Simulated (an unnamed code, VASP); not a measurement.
# GeSO: VASP beside the unnamed code

Contents of INCAR:

```
ALGO     = Normal         # electronic algorithm
DIPOL    = 0.5 0.5 0.314
EDIFF    = 1E-6           # SCF threshold, eV
ENCUT    = 520            # plane-wave cutoff, eV
GGA      = PE             # functional
IDIPOL   = 3            
ISIF     = 2              # what is computed and relaxed
ISMEAR   = -1             # smearing method
LASPH    = True           # aspherical terms in the spheres
LCHARG   = False          # write CHGCAR
LDIPOL   = True         
LREAL    = False          # projectors in reciprocal space
LWAVE    = False          # write WAVECAR
NBANDS   = 20             # bands
NELM     = 80             # most SCF steps
PREC     = Accurate       # precision mode
SIGMA    = 0.02           # smearing width, eV
```

KPOINTS

```
k-points
0
Gamma
  12 12 1
```

Contents of POSCAR:

```
GeSO
1.0
    3.3160423625      0.0000000000      0.0000000000
   -1.6580211813      2.8717769260      0.0000000000
    0.0000000000      0.0000000000     28.6526853976
Ge O S
1 1 1
Direct
    0.0000000000      0.0000000000      0.3200057859
    0.3333333333      0.6666666667      0.3498149897
    0.6666666667      0.3333333333      0.2724992765
```

Input for the unnamed code:

```yaml
crystal:
  lattice:
    - [3.3160423625, 0.0, 0.0]
    - [-1.6580211813, 2.871776926, 0.0]
    - [0.0, 0.0, 28.6526853976]
  atoms:
    - { symbol: Ge, position: [0.0, 0.0, 0.3200057859] }
    - { symbol: O, position: [0.3333333333, 0.6666666667, 0.3498149897] }
    - { symbol: S, position: [0.6666666667, 0.3333333333, 0.2724992765] }
  periodic: [true, true, false]
kpoints:
  mp_grid: { grid: [12, 12, 1] }
  band_path:
    path: [[0.0, 0.0, 0.0], [0.5, 0.0, 0.0], [0.3333333333, 0.3333333333, 0.0]]
    npoints: 1
hamiltonian:
  xc: pbe
scf:
  occupations: { method: fermi_dirac, width: 0.02 }
  n_extra_bands: 4
output:
  forces: true
  stress: true
  eigenvalues: true
```

Change from the starting cell: hydrostatic strain +5.0%.

Alike in both runs: task single point; functional PBE; k mesh 12 × 12 × 1; occupations fermi-dirac, width 0.02 eV; no spin polarisation.

```csv
,VASP,unnamed code
version,VASP 6.6.1,unnamed code
potentials or method,"VASP PAW PBE potentials, release 64 (Ge_d, O, S)","plane waves, PAW"
plane-wave cutoff (eV),520,420
valence electrons in the cell,26,26
```

VASP gave:

| Item | Value |
| --- | --- |
| gap on the k mesh at the Fermi level (eV) | 1.04 |
| rms of the force components (eV/Å) | 0.162 |

Problem. Estimate the unnamed code's values.

Solution. gap on the k mesh at the Fermi level (eV): 1.05; rms of the force components (eV/Å): 0.164.

Atom by atom the forces differ by 0.018 eV/Å (rms over components).

Time and hardware:

|  | VASP | unnamed code |
| --- | --- | --- |
| wall time | not given | 13 s |
| run on | 1 core | 4 threads |
| processor | Intel Xeon 6975P-C (Granite Rapids) | Intel Xeon at 2.5 GHz (Skylake/Cascade Lake) |
| launch command | `mpirun -np 1 vasp_std > vasp.out` | `dft run input.yaml --threads 4 --pin off --max-ram 5529MiB --backend cpu --events-out ev --progress --plain --runs-dir out` |

Each run was timed once on a host shared with other jobs, which can slow it. A time includes anything else that the run computed. The unnamed code was a development build. These times show the scale of the cost.
